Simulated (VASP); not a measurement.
# BaZrO3 (P1) in VASP: single point with r2SCAN

Aim: the single point of BaZrO3 with r2SCAN.

Program: VASP 6.6.1. These are calculated values, not measurements. Logs are shortened: lines on timing, memory, paths and dates and some standing lists are left out, and cuts for length are marked.

## (1) The cell of the first run

The typed cell holds 5 atoms: a = 4.158 Å, b = 4.250 Å, c = 4.192 Å, α = 89.61°, β = 90.42°, γ = 89.86°.

## (2) Single point, r2SCAN

The input, POSCAR:

```
BaZrO3
1.0
    4.1584644800      0.0052197800     -0.0154203400
    0.0052197800      4.2496535700      0.0142123900
   -0.0154203400      0.0142123900      4.1924070200
O Ba Zr
3 1 1
Direct
    0.0246620000      0.5220760000      0.4817350000
    0.4861510000      0.0005490000      0.5126900000
    0.4875820000      0.4774410000      0.9881430000
    0.9930780000      0.0197060000      0.0131400000
    0.5271100000      0.5124800000      0.4781430000
```

The input, INCAR.step1:

```
ALGO = Normal
EDIFF = 1E-5
ENCUT = 660
GGA = PE
GGA_COMPAT = False
ISMEAR = -1
LASPH = True
LCHARG = False
LREAL = False
LWAVE = True
NBANDS = 28
NELM = 120
PREC = Accurate
SIGMA = 0.015
```

The input, INCAR.step2:

```
ALGO = Normal
EDIFF = 1E-6
ENCUT = 660
GGA_COMPAT = False
ISIF = 2
ISMEAR = -1
ISTART = 1
LASPH = True
LCHARG = True
LELF = True
LMIXTAU = True
LREAL = False
LVHAR = True
LWAVE = False
METAGGA = R2SCAN
NBANDS = 28
NELM = 120
PREC = Accurate
SIGMA = 0.015
```

The input, KPOINTS:

```
Automatic mesh
0
Gamma
  4 4 4
  0.5 0.5 0
```

Potentials or basis: VASP PAW PBE potentials, release 64 (O, Ba_sv, Zr_sv).

Run with:

```console
cat potpaw_PBE.64/O/POTCAR potpaw_PBE.64/Ba_sv/POTCAR potpaw_PBE.64/Zr_sv/POTCAR > POTCAR
cp INCAR.step1 INCAR
mpirun -np 1 vasp_std > vasp.out
cp INCAR.step2 INCAR
mpirun -np 1 vasp_std > vasp.out
```

OUTCAR:

```text
EDIFF = 1E-6
   ENCUT = 660
   ISIF = 2
   ISMEAR = -1
   ISTART = 1
   LASPH = True
   LREAL = False
   METAGGA = R2SCAN
   NELM = 120
   PREC = Accurate

 ion  position               nearest neighbor table
   1  0.025  0.522  0.482-   5 2.07   5 2.09   4 2.88   4 2.91   4 3.08   4 3.09
   2  0.486  0.001  0.513-   5 2.09   5 2.19   4 2.92   4 2.95   4 2.96   4 2.98
   3  0.488  0.477  0.988-   5 2.07   5 2.15   4 2.84   4 2.86   4 3.09   4 3.12
   4  0.993  0.020  0.013-   3 2.84   3 2.86   1 2.88   1 2.91   2 2.92   2 2.95   2 2.96   2 2.98
                             1 3.08   1 3.09   3 3.09   3 3.12   5 3.47   5 3.50   5 3.61   5 3.62
   5  0.527  0.512  0.478-   3 2.07   1 2.07   2 2.09   1 2.09   3 2.15   2 2.19   4 3.47   4 3.50
                             4 3.61   4 3.62   4 3.64   4 3.67   4 3.79   4 3.84

  LATTYP: Found a triclinic cell.
 ALAT       =     5.8832312618
 B/A-ratio  =     0.7068388376
 C/A-ratio  =     0.7223378365
 COS(alpha) =     0.0024710657
 COS(beta)  =     0.0065423443
 COS(gamma) =     0.7015783835

  Lattice vectors:

 A1 = (   4.1430441400,   0.0194321700,   4.1769866800)
 A2 = (   4.1584644800,   0.0052197800,  -0.0154203400)
 A3 = (   0.0052197800,   4.2496535700,   0.0142123900)

Analysis of symmetry for initial positions (statically):
=====================================================================
 Subroutine PRICEL returns:
 Original cell was already a primitive cell.

 Routine SETGRP: Setting up the symmetry group for a
 triclinic supercell.

 Subroutine GETGRP returns: Found  1 space group operations
 (whereof  1 operations were pure point group operations)
 out of a pool of  2 trial point group operations.

The static configuration has the point symmetry C_1 .

Analysis of symmetry for dynamics (positions and initial velocities):
=====================================================================
 Subroutine PRICEL returns:
 Original cell was already a primitive cell.

 Routine SETGRP: Setting up the symmetry group for a
 triclinic supercell.

 Subroutine GETGRP returns: Found  1 space group operations
 (whereof  1 operations were pure point group operations)
 out of a pool of  2 trial point group operations.

The dynamic configuration has the point symmetry C_1 .

 Subroutine INISYM returns: Found  1 space group operations
 (whereof  1 operations are pure point group operations),
 and found     1 'primitive' translations

----------------------------------------------------------------------------------------

                                     Primitive cell

  volume of cell :      74.0864

  direct lattice vectors                    reciprocal lattice vectors
     4.158464480  0.005219780 -0.015420340     0.240477036 -0.000298336  0.000885524
     0.005219780  4.249653570  0.014212390    -0.000298336  0.235316337 -0.000798827
    -0.015420340  0.014212390  4.192407020     0.000885524 -0.000798827  0.238532424

  length of vectors
     4.158496347  4.249680541  4.192459469     0.240478851  0.235317882  0.238535405

  position of ions in fractional coordinates (direct lattice)
     0.024662000  0.522076000  0.481735000
     0.486151000  0.000549000  0.512690000
     0.487582000  0.477441000  0.988143000
     0.993078000  0.019706000  0.013140000
     0.527110000  0.512480000  0.478143000

  ion indices of the primitive-cell ions
   primitive index   ion index
                 1           1
                 2           2
                 3           3
                 4           4
                 5           5

----------------------------------------------------------------------------------------

 KPOINTS: Automatic mesh

Automatic generation of k-mesh.
 Grid dimensions read from file:
 generate k-points for:    4    4    4

 Generating k-lattice:

  Cartesian coordinates                     Fractional coordinates (reciprocal lattice)
     0.060119259 -0.000074584  0.000221381     0.250000000 -0.000000000 -0.000000000
    -0.000074584  0.058829084 -0.000199707    -0.000000000  0.250000000  0.000000000
     0.000221381 -0.000199707  0.059633106    -0.000000000  0.000000000  0.250000000

  Length of vectors
     0.060119713  0.058829470  0.059633851

  Shift w.r.t. Gamma in fractional coordinates (k-lattice)
     0.500000000  0.500000000  0.000000000

 Subroutine IBZKPT returns following result:
 ===========================================

 Found     32 irreducible k-points:

 Following reciprocal coordinates:
            Coordinates               Weight
  0.125000  0.125000 -0.000000      2.000000
  0.375000  0.125000  0.000000      2.000000
 -0.375000  0.125000 -0.000000      2.000000
 -0.125000  0.125000  0.000000      2.000000
  0.125000  0.375000  0.000000      2.000000
  0.375000  0.375000  0.000000      2.000000
[... 16 lines left out ...]
 -0.375000 -0.125000  0.250000      2.000000
 -0.125000 -0.125000  0.250000      2.000000
 [... further k-points ...]
   k-points           NKPTS =     32   k-points in BZ     NKDIM =     32   number of bands    NBANDS=     28
   number of dos      NEDOS =    301   number of ions     NIONS =      5
   total plane-waves  NPLWV =  46656
   dimension x,y,z NGX =    36 NGY =   36 NGZ =   36
   dimension x,y,z NGXF=    72 NGYF=   72 NGZF=   72
   ions per type =               3   1   1
   NGX,Y,Z   is equivalent  to a cutoff of  14.39, 14.08, 14.28 a.u.
   NGXF,Y,Z  is equivalent  to a cutoff of  28.78, 28.17, 28.55 a.u.
 SYSTEM =  unknown system
   PREC   = accura    normal or accurate (medium, high low for compatibility)
   ISTART =      1    job   : 0-new  1-cont  2-samecut
   ICHARG =      0    charge: 1-file 2-atom 10-const
   ISPIN  =      1    spin polarized calculation?
   LNONCOLLINEAR =      F non collinear calculations
   LSORBIT =      F    spin-orbit coupling
   LASPH  =      T    aspherical Exc in radial PAW
   ENCUT  =  660.0 eV  48.51 Ry    6.96 a.u.   8.71  8.90  8.78*2*pi/ulx,y,z
   NELM   =    120;   NELMIN=  2; NELMDL=  0     # of ELM steps
   EDIFF  = 0.1E-05   stopping-criterion for ELM
   LREAL  =      F    real-space projection
   EDIFFG = 0.1E-04   stopping-criterion for IOM
   NSW    =      0    number of steps for IOM
   IBRION =     -1    ionic relax: 0-MD 1-quasi-New 2-CG
   NFREE  =      0    steps in history (QN), initial steepest desc. (CG)
   ISIF   =      2    stress and relaxation
   ISYM   =      2    0-nonsym 1-usesym 2-fastsym
   POTIM  = 0.5000    time-step for ionic-motion
   TEBEG  =    0.0;   TEEND  =   0.0 temperature during run
   PSTRESS=    0.0 pullay stress
   NELECT =      40.0000    total number of electrons
   NUPDOWN=      -1.0000    fix difference up-down
   EMIN   =  10.00;   EMAX   =-10.00  energy-range for DOS
   EFERMI =   0.00;   METHOD = LEGACY
   ISMEAR =    -1;   SIGMA  =   0.01  broadening in eV -4-tet -1-fermi 0-gaus
   EFERMI_NEDOS =   21; number of points for ismear=-14 and -15
   IALGO  =     38    algorithm
   IMIX   =      4    mixing-type and parameters
     AMIX     =   0.40;   BMIX     =  1.00
     AMIX_MAG =   1.60;   BMIX_MAG =  1.00
  volume/ion in A,a.u.               =      14.82        99.99
  Fermi-wavevector in a.u.,A,eV,Ry     =   1.333057  2.519112 24.178106  1.777041
  Thomas-Fermi vector in A             =   2.461944
   LORBIT       =      0    0 simple, 1 ext, 2 COOP (PROOUT), +10 PAW based schemes
   METAGGA = R2SCAN    functional components
   LHFCALC =     F    Hartree Fock is set to
   AEXX    =    0.0000 exact exchange contribution
   IVDW    =     0    specifies the selected vdW correction
   LEPSILON=     F    determine dielectric tensor
   LRPA    =     F    only Hartree local field effects (RPA)
 non-spin polarized calculation
  energy-cutoff  :      660.00
  volume of cell :       74.09
 maximum number of plane-waves:      2865
   NGX = 17   NGY = 17   NGZ = 17

 number of electron      40.0000000 magnetization

 Free energy of the ion-electron system (eV)
  ---------------------------------------------------
  ext. energy  EPLUGINS =         0.00000000
  ---------------------------------------------------
  free energy    TOTEN  =       -84.85572625 eV

  energy without entropy =      -84.85572625  energy(sigma->0) =      -84.85572625

 E-fermi :   3.8316     XC(G=0): -11.3568

 val. band max:        3.3502088686   @ k =   0.3750   0.3750   0.5000
 cond. band min:       7.4998391945   @ k =  -0.1250   0.1250   0.0000
 fundamental gap:      4.1496303259
 Fermi energy:         3.8316097005

 k-point     1 :       0.1250    0.1250   -0.0000
  band No.  band energies     occupation
      1     -45.1558      2.00000
      2     -22.7221      2.00000
      3     -22.6376      2.00000
      4     -22.5938      2.00000
      5     -22.4498      2.00000
      6     -13.8677      2.00000
[... 20 lines left out ...]
     27      11.6329      0.00000
     28      12.1461      0.00000

 k-point     2 :       0.3750    0.1250    0.0000
  band No.  band energies     occupation
      1     -45.1528      2.00000
      2     -22.9575      2.00000
      3     -22.6146      2.00000
      4     -22.5858      2.00000
      5     -22.4056      2.00000
      6     -13.9143      2.00000
[... 20 lines left out ...]
     27      11.7545      0.00000
     28      11.9644      0.00000

 k-point     3 :      -0.3750    0.1250   -0.0000
  band No.  band energies     occupation
      1     -45.1528      2.00000
      2     -22.9588      2.00000
      3     -22.6130      2.00000
      4     -22.5858      2.00000
      5     -22.4058      2.00000
      6     -13.9153      2.00000
[... 20 lines left out ...]
     27      11.7514      0.00000
     28      12.0097      0.00000

 k-point     4 :      -0.1250    0.1250    0.0000
  band No.  band energies     occupation
      1     -45.1558      2.00000
      2     -22.7315      2.00000
      3     -22.6254      2.00000
      4     -22.5940      2.00000
      5     -22.4523      2.00000
      6     -13.8704      2.00000
[... 578 lines left out ...]
     27      12.0829      0.00000
     28      12.7049      0.00000

 k-point    23 :      -0.3750   -0.1250    0.2500
  band No.  band energies     occupation
      1     -45.1510      2.00000
      2     -22.9171      2.00000
      3     -22.7349      2.00000
      4     -22.6076      2.00000
      5     -22.4170      2.00000
      6     -13.6038      2.00000
[... 20 lines left out ...]
     27      12.1125      0.00000
     28      12.6113      0.00000

 k-point    24 :      -0.1250   -0.1250    0.2500
  band No.  band energies     occupation
      1     -45.1540      2.00000
      2     -22.8138      2.00000
      3     -22.6588      2.00000
      4     -22.6220      2.00000
      5     -22.4103      2.00000
      6     -13.8120      2.00000
[... 20 lines left out ...]
     27      12.0258      0.00000
     28      12.4188      0.00000

 [... further k-points ...]

------------------------ aborting loop because EDIFF is reached ----------------------------------------

  FORCE on cell =-STRESS in cart. coord.  units (eV):
  Direction    XX          YY          ZZ          XY          YZ          ZX
  --------------------------------------------------------------------------------------
  -------------------------------------------------------------------------------------
  Total        1.7082495     -0.4048252      0.4484437     -0.1547832     -0.1677230      0.1652026
  in kB       36.9422599     -8.7546683      9.6979540     -3.3473104     -3.6271445      3.5726386
  external PRESSURE =      12.6285152 kB  Pullay stress =       0.0000000 kB

 VOLUME and BASIS-vectors are now :
 -----------------------------------------------------------------------------
  energy-cutoff  :      660.00
  volume of cell :       74.09
      direct lattice vectors                 reciprocal lattice vectors
     4.158464480  0.005219780 -0.015420340     0.240477036 -0.000298336  0.000885524
     0.005219780  4.249653570  0.014212390    -0.000298336  0.235316337 -0.000798827
    -0.015420340  0.014212390  4.192407020     0.000885524 -0.000798827  0.238532424

 POSITION                                       TOTAL-FORCE (eV/Angst)
 -----------------------------------------------------------------------------------
      0.09785      2.22562      2.02667        -1.172429     -0.226371     -0.037828
      2.01374      0.01216      2.14192         0.701761      0.191931     -0.426219
      2.01485      2.04555      4.14196         0.622884      0.268317      0.199767
      4.12958      0.08911      0.04005         0.660015     -0.152780     -0.596612
      2.18727      2.18741      2.00373        -0.812231     -0.081096      0.860893
 -----------------------------------------------------------------------------------
    total drift:                               -0.000032     -0.000660      0.000268

  FREE ENERGIE OF THE ION-ELECTRON SYSTEM (eV)
  ---------------------------------------------------
  free  energy   TOTEN  =       -84.8557262540 eV

  energy  without entropy=      -84.8557262540  energy(sigma->0) =      -84.85572625
```

It took 4.4 min on 1 thread of Intel Xeon (Emerald Rapids), shared host; peak memory 0.28 GiB.

What came out:

```yaml
Free_energy: -84.8557 eV
Pressure: 1.3 GPa
Largest_force: 1.195 eV/Å
Band_gap_on_the_k_mesh: 4.15 eV (least direct gap 4.46 eV)
```

Forces in eV/Å, atoms in the order of the input:
```
O   -1.172 -0.226 -0.038
O    0.702  0.192 -0.426
O    0.623  0.268  0.200
Ba   0.660 -0.153 -0.597
Zr  -0.812 -0.081  0.861
```

Stress tensor (GPa, compression positive):
```
 3.69 -0.33  0.36
-0.33 -0.88 -0.36
 0.36 -0.36  0.97
```

Levels at points of the mesh, in eV from the valence-band top:
| k point | band 16 | band 17 | band 18 | band 19 | band 20 | band 21 | band 22 | band 23 | band 24 | band 25 |
| --- | --- | --- | --- | --- | --- | --- | --- | --- | --- | --- |
| (0.12, 0.12, 0.00) | -1.13 | -0.90 | -0.71 | -0.46 | -0.35 | 4.19 | 4.44 | 4.48 | 5.69 | 5.87 |

Caveat: the PAW data sets were made with another functional, which shifts forces and pressure a little; spin-orbit coupling is left out, which moves the levels of the heavy elements; a shifted mesh leaves out Γ, where band edges can lie.
